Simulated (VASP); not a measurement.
# W2O (P-3m1) in VASP: a series of runs

Runs on W2O. Level: PBE. Tasks: single point.

All numbers are computed with VASP 6.6.1; they aren't measurements. Logs are shortened: lines on timing, memory, paths and dates and some standing lists are left out, and cuts for length are marked.

## 1. The cell of the first run

It takes space group P-3m1 (No. 164, trigonal). The conventional cell has a = 2.759 Å, b = 2.759 Å, c = 5.756 Å, α = 90.00°, β = 90.00°, γ = 120.00°. Within 3.0 Å of W (site symmetry 3m) lie 3 O at 2.30 Å and 9 W at 2.76 to 2.91 Å. O (site symmetry -3m) has 6 W at 2.30 Å and 6 O at 2.76 Å within 3.0 Å.

The cell was generated, and may not be a known phase.

## 2. Single point, PBE

File INCAR:

```
PREC = Accurate ; ENCUT = 600
EDIFF = 1E-6 ; ISMEAR = 0
SIGMA = 0.2 ; LREAL = F
LASPH = T ; NELM = 120
ALGO = Normal ; ISIF = 2
LWAVE = F ; LCHARG = F
GGA = PE ; NBANDS = 24
GGA_COMPAT = F
```

File KPOINTS:

```
regular mesh
0
Gamma
  8 8 4
```

File POSCAR:

```
W2O
1.0
    2.7588800300      0.0000000000      0.0000000000
   -1.3794400150      2.3892601920      0.0000000000
    0.0000000000      0.0000000000      5.7564490795
W O
2 1
Direct
    0.6666666667      0.3333333333      0.7114245386
    0.3333333333      0.6666666667      0.2885754614
    0.0000000000      0.0000000000      0.0000000000
```

Potentials or basis: VASP PAW PBE potentials, release 64 (W_sv, O).

Started as:

```
$ cat potpaw_PBE.64/W_sv/POTCAR potpaw_PBE.64/O/POTCAR > POTCAR
$ mpirun -np 1 vasp_std > vasp.out
```

OUTCAR:

```text
PREC = Accurate
   ENCUT = 600
   EDIFF = 1E-6
   ISMEAR = 0
   LREAL = F
   LASPH = T
   NELM = 120
   ISIF = 2
   GGA = PE

 ion  position               nearest neighbor table
   1  0.667  0.333  0.711-   3 2.30   3 2.30   3 2.30   2 2.91   2 2.91   2 2.91
   2  0.333  0.667  0.289-   3 2.30   3 2.30   3 2.30   1 2.91   1 2.91   1 2.91
   3  0.000  0.000  0.000-   1 2.30   2 2.30   1 2.30   2 2.30   1 2.30   2 2.30

  LATTYP: Found a hexagonal cell.
 ALAT       =     2.7588800300
 C/A-ratio  =     2.0865166361

  Lattice vectors:

 A1 = (   2.7588800300,   0.0000000000,   0.0000000000)
 A2 = (  -1.3794400150,   2.3892601920,   0.0000000000)
 A3 = (   0.0000000000,   0.0000000000,   5.7564490795)

Analysis of symmetry for initial positions (statically):
=====================================================================
 Subroutine PRICEL returns:
 Original cell was already a primitive cell.

 Routine SETGRP: Setting up the symmetry group for a
 hexagonal supercell.

 Subroutine GETGRP returns: Found 12 space group operations
 (whereof 12 operations were pure point group operations)
 out of a pool of 24 trial point group operations.

The static configuration has the point symmetry D_3d.

Analysis of symmetry for dynamics (positions and initial velocities):
=====================================================================
 Subroutine PRICEL returns:
 Original cell was already a primitive cell.

 Routine SETGRP: Setting up the symmetry group for a
 hexagonal supercell.

 Subroutine GETGRP returns: Found 12 space group operations
 (whereof 12 operations were pure point group operations)
 out of a pool of 24 trial point group operations.

The dynamic configuration has the point symmetry D_3d.

 Subroutine INISYM returns: Found 12 space group operations
 (whereof 12 operations are pure point group operations),
 and found     1 'primitive' translations

----------------------------------------------------------------------------------------

                                     Primitive cell

  volume of cell :      37.9447

  direct lattice vectors                    reciprocal lattice vectors
     2.758880030  0.000000000  0.000000000     0.362465924  0.209269799  0.000000000
    -1.379440015  2.389260192  0.000000000     0.000000000  0.418539598  0.000000000
[... 85 lines left out ...]
   ENCUT  =  600.0 eV  44.10 Ry    6.64 a.u.   5.51  5.51 11.50*2*pi/ulx,y,z
   NELM   =    120;   NELMIN=  2; NELMDL= -5     # of ELM steps
   EDIFF  = 0.1E-05   stopping-criterion for ELM
   LREAL  =      F    real-space projection
   EDIFFG = 0.1E-04   stopping-criterion for IOM
   NSW    =      0    number of steps for IOM
   IBRION =     -1    ionic relax: 0-MD 1-quasi-New 2-CG
   NFREE  =      0    steps in history (QN), initial steepest desc. (CG)
   ISIF   =      2    stress and relaxation
   ISYM   =      2    0-nonsym 1-usesym 2-fastsym
   POTIM  = 0.5000    time-step for ionic-motion
   TEBEG  =    0.0;   TEEND  =   0.0 temperature during run
   PSTRESS=    0.0 pullay stress
   NELECT =      34.0000    total number of electrons
   NUPDOWN=      -1.0000    fix difference up-down
   EMIN   =  10.00;   EMAX   =-10.00  energy-range for DOS
   EFERMI =   0.00;   METHOD = LEGACY
   ISMEAR =     0;   SIGMA  =   0.20  broadening in eV -4-tet -1-fermi 0-gaus
   EFERMI_NEDOS =   21; number of points for ismear=-14 and -15
   IALGO  =     38    algorithm
   IMIX   =      4    mixing-type and parameters
     AMIX     =   0.40;   BMIX     =  1.00
     AMIX_MAG =   1.60;   BMIX_MAG =  1.00
  volume/ion in A,a.u.               =      12.65        85.35
  Fermi-wavevector in a.u.,A,eV,Ry     =   1.578280  2.982517 33.891691  2.490969
  Thomas-Fermi vector in A             =   2.678835
   LORBIT       =      0    0 simple, 1 ext, 2 COOP (PROOUT), +10 PAW based schemes
   GGA     = PE    functional components
   LHFCALC =     F    Hartree Fock is set to
   AEXX    =    0.0000 exact exchange contribution
   IVDW    =     0    specifies the selected vdW correction
   LEPSILON=     F    determine dielectric tensor
   LRPA    =     F    only Hartree local field effects (RPA)
 non-spin polarized calculation
 Gauss-broadening in eV      SIGMA  =   0.20
  energy-cutoff  :      600.00
  volume of cell :       37.94
 maximum number of plane-waves:      1306
 NGX is ok and might be reduce to    24

 number of electron      33.9999998 magnetization

 Free energy of the ion-electron system (eV)
  ---------------------------------------------------
  ext. energy  EPLUGINS =         0.00000000
  ---------------------------------------------------
  free energy    TOTEN  =       -31.63392985 eV

  energy without entropy =      -31.59483749  energy(sigma->0) =      -31.61438367

 E-fermi :  11.1868     XC(G=0): -13.4782

 val. band max:       11.1841586510   @ k =   0.2500   0.1250   0.5000
 cond. band min:      11.2213098973   @ k =   0.0000   0.1250   0.2500
 fundamental gap:      0.0371512463
 Fermi energy:        11.1867642959

 k-point     1 :       0.0000    0.0000    0.0000
  band No.  band energies     occupation
      1     -63.3651      2.00000
      2     -63.3233      2.00000
      3     -28.0685      2.00000
      4     -27.4982      2.00000
      5     -26.9149      2.00000
      6     -26.9149      2.00000
[... 637 lines left out ...]
     23      18.2806      0.00000
     24      19.7494      0.00000

 [... further k-points ...]

------------------------ aborting loop because EDIFF is reached ----------------------------------------

  FORCE on cell =-STRESS in cart. coord.  units (eV):
  Direction    XX          YY          ZZ          XY          YZ          ZX
  --------------------------------------------------------------------------------------
  -------------------------------------------------------------------------------------
  Total        0.3426545      0.3426545      0.3669249     -0.0000000      0.0000000      0.0000000
  in kB       14.4682535     14.4682535     15.4930458     -0.0000000      0.0000000      0.0000000
  external PRESSURE =      14.8098510 kB  Pullay stress =       0.0000000 kB

 VOLUME and BASIS-vectors are now :
 -----------------------------------------------------------------------------
  energy-cutoff  :      600.00
  volume of cell :       37.94
      direct lattice vectors                 reciprocal lattice vectors
     2.758880030  0.000000000  0.000000000     0.362465924  0.209269799  0.000000000
    -1.379440015  2.389260192  0.000000000     0.000000000  0.418539598  0.000000000
     0.000000000  0.000000000  5.756449080     0.000000000  0.000000000  0.173718205

 POSITION                                       TOTAL-FORCE (eV/Angst)
 -----------------------------------------------------------------------------------
      1.37944      0.79642      4.09528        -0.000000      0.000000     -0.053444
     -0.00000      1.59284      1.66117         0.000000     -0.000000      0.053444
      0.00000      0.00000      0.00000         0.000000      0.000000     -0.000000
 -----------------------------------------------------------------------------------
    total drift:                                0.000000      0.000000      0.000000

  FREE ENERGIE OF THE ION-ELECTRON SYSTEM (eV)
  ---------------------------------------------------
  free  energy   TOTEN  =       -31.6339298497 eV

  energy  without entropy=      -31.5948374891  energy(sigma->0) =      -31.61438367
```

stdout:

```text
POSCAR found type information on POSCAR W O
 POSCAR found :  2 types and       3 ions
 scaLAPACK will be used
 LDA part: xc-table for (Slater+PW92), standard interpolation
 POSCAR, INCAR and KPOINTS ok, starting setup
 FFT: planning ... GRIDC
 FFT: planning ... GRID_SOFT
 FFT: planning ... GRID
 WAVECAR not read
 entering main loop
```

Wall time 28 s (1 thread of Intel Xeon 8481C, shared host); peak memory 0.19 GiB.

Results:

```yaml
Free_energy: -31.6339 eV
Pressure: 1.5 GPa
Largest_force: 0.053 eV/Å
Band_gap_on_the_k_mesh: zero (bands 17 and 18 overlap by 1.87 eV)
```

Forces on the atoms (eV/Å):
```
W    0.000  0.000 -0.053
W    0.000  0.000  0.053
O    0.000  0.000  0.000
```

Stress tensor (GPa, compression positive):
```
1.45 0.00 0.00
0.00 1.45 0.00
0.00 0.00 1.55
```

Caveat: spin-orbit coupling is left out, which moves the levels of the heavy elements.

## 3. Single point, PBE

This run uses another cell than the first one, of 12.75 Å³/atom.

File INCAR:

```
SYSTEM = W2O
ALGO = Normal
EDIFF = 1E-6
ENCUT = 600
GGA = PE
GGA_COMPAT = .False.
ISIF = 2
ISMEAR = 0
LASPH = .True.
LCHARG = .True.
LELF = .True.
LREAL = .False.
LVHAR = .True.
LWAVE = .False.
NBANDS = 24
NELM = 120
PREC = Accurate
SIGMA = 0.2
```

File KPOINTS:

```
k-points
0
Gamma
  7 7 4
  0 0 0
```

File POSCAR:

```
W2O
1.0
    2.7661224386     -0.0000000025      0.0000000000
   -1.3830612171      2.3955323030      0.0000000000
    0.0000000000      0.0000000000      5.7705978063
W O
2 1
Direct
    0.6666666667      0.3333333333      0.7896645555
    0.3333333333      0.6666666667      0.2103354445
    0.0000000000      0.0000000000      0.5000000000
```

Potentials or basis: VASP PAW PBE potentials, release 64 (W_sv, O).

Started as:

```
$ cat potpaw_PBE.64/W_sv/POTCAR potpaw_PBE.64/O/POTCAR > POTCAR
$ mpirun -np 1 vasp_std > vasp.out
```

OUTCAR:

```text
SYSTEM = W2O
   EDIFF = 1E-6
   ENCUT = 600
   GGA = PE
   ISIF = 2
   ISMEAR = 0
   LASPH = .True.
   LREAL = .False.
   NELM = 120
   PREC = Accurate

 ion  position               nearest neighbor table
   1  0.667  0.333  0.790-   3 2.31   3 2.31   3 2.31   2 2.91   2 2.91   2 2.91
   2  0.333  0.667  0.210-   3 2.31   3 2.31   3 2.31   1 2.91   1 2.91   1 2.91
   3  0.000  0.000  0.500-   1 2.31   2 2.31   2 2.31   1 2.31   1 2.31   2 2.31

  LATTYP: Found a hexagonal cell.
 ALAT       =     2.7661224386
 C/A-ratio  =     2.0861686113

  Lattice vectors:

 A1 = (   2.7661224386,  -0.0000000025,   0.0000000000)
 A2 = (  -1.3830612171,   2.3955323030,   0.0000000000)
 A3 = (   0.0000000000,   0.0000000000,   5.7705978063)

Analysis of symmetry for initial positions (statically):
=====================================================================
 Subroutine PRICEL returns:
 Original cell was already a primitive cell.

 Routine SETGRP: Setting up the symmetry group for a
 hexagonal supercell.

 Subroutine GETGRP returns: Found 12 space group operations
[... 165 lines left out ...]

  energy without entropy =      -31.48333510  energy(sigma->0) =      -31.51074654

 E-fermi :  10.9577     XC(G=0): -13.4366

 val. band max:       10.8773376435   @ k =   0.2857   0.2857   0.5000
 cond. band min:      10.9599410637   @ k =   0.4286   0.1429   0.5000
 fundamental gap:      0.0826034202
 Fermi energy:        10.9576585050

 k-point     1 :       0.0000    0.0000    0.0000
  band No.  band energies     occupation
      1     -63.5038      2.00000
      2     -63.4615      2.00000
      3     -28.2191      2.00000
      4     -27.6511      2.00000
      5     -27.0520      2.00000
      6     -27.0520      2.00000
[... 637 lines left out ...]
     23      15.9460      0.00000
     24      16.8540      0.00000

 [... further k-points ...]

------------------------ aborting loop because EDIFF is reached ----------------------------------------

  FORCE on cell =-STRESS in cart. coord.  units (eV):
  Direction    XX          YY          ZZ          XY          YZ          ZX
  --------------------------------------------------------------------------------------
  -------------------------------------------------------------------------------------
  Total        0.2475128      0.2475128      0.1737150      0.0000000      0.0000000     -0.0000000
  in kB       10.3708420     10.3708419      7.2786992      0.0000000      0.0000000     -0.0000000
  external PRESSURE =       9.3401277 kB  Pullay stress =       0.0000000 kB

 VOLUME and BASIS-vectors are now :
 -----------------------------------------------------------------------------
  energy-cutoff  :      600.00
  volume of cell :       38.24
      direct lattice vectors                 reciprocal lattice vectors
     2.766122439 -0.000000003  0.000000000     0.361516897  0.208721877  0.000000000
    -1.383061217  2.395532303  0.000000000     0.000000000  0.417443755  0.000000000
     0.000000000  0.000000000  5.770597806     0.000000000  0.000000000  0.173292271

 POSITION                                       TOTAL-FORCE (eV/Angst)
 -----------------------------------------------------------------------------------
      1.38306      0.79851      4.55684         0.000000     -0.000000      0.043376
      0.00000      1.59702      1.21376        -0.000000      0.000000     -0.043376
      0.00000      0.00000      2.88530         0.000000      0.000000      0.000000
 -----------------------------------------------------------------------------------
    total drift:                               -0.000000      0.000000     -0.000000

  FREE ENERGIE OF THE ION-ELECTRON SYSTEM (eV)
  ---------------------------------------------------
  free  energy   TOTEN  =       -31.5381579891 eV

  energy  without entropy=      -31.4833350960  energy(sigma->0) =      -31.51074654
```

It took 21 s on 1 thread of Intel Xeon 8481C, shared host; peak memory 0.18 GiB.

What came out:

```
Free energy            : -31.5382 eV
Pressure               : 0.9 GPa
Largest force          : 0.043 eV/Å
Band gap on the k mesh : zero (bands 17 and 18 overlap by 1.78 eV)
```

Forces on the atoms (eV/Å):
```
W    0.000  0.000  0.043
W    0.000  0.000 -0.043
O    0.000  0.000  0.000
```

Stress tensor (GPa, compression positive):
```
1.04 0.00 0.00
0.00 1.04 0.00
0.00 0.00 0.73
```

Levels at points of the mesh, in eV from the Fermi level:
```
           k point  band 15  band 16  band 17  band 18  band 19  band 20
(0.00, 0.00, 0.00)    -2.57    -0.77    -0.77    -0.44    -0.44     1.78
(0.00, 0.00, 0.50)    -2.20    -1.03    -1.03     0.15     0.15     2.40
```

Caveat: the k points lie up to 0.37 Å⁻¹ apart, too coarse for converged energies and pressures of a metal; spin-orbit coupling is left out, which moves the levels of the heavy elements.

(Continued in part 2 of 2.)

The gap in the log of VASP goes by the Fermi energy; the results here count the filled bands.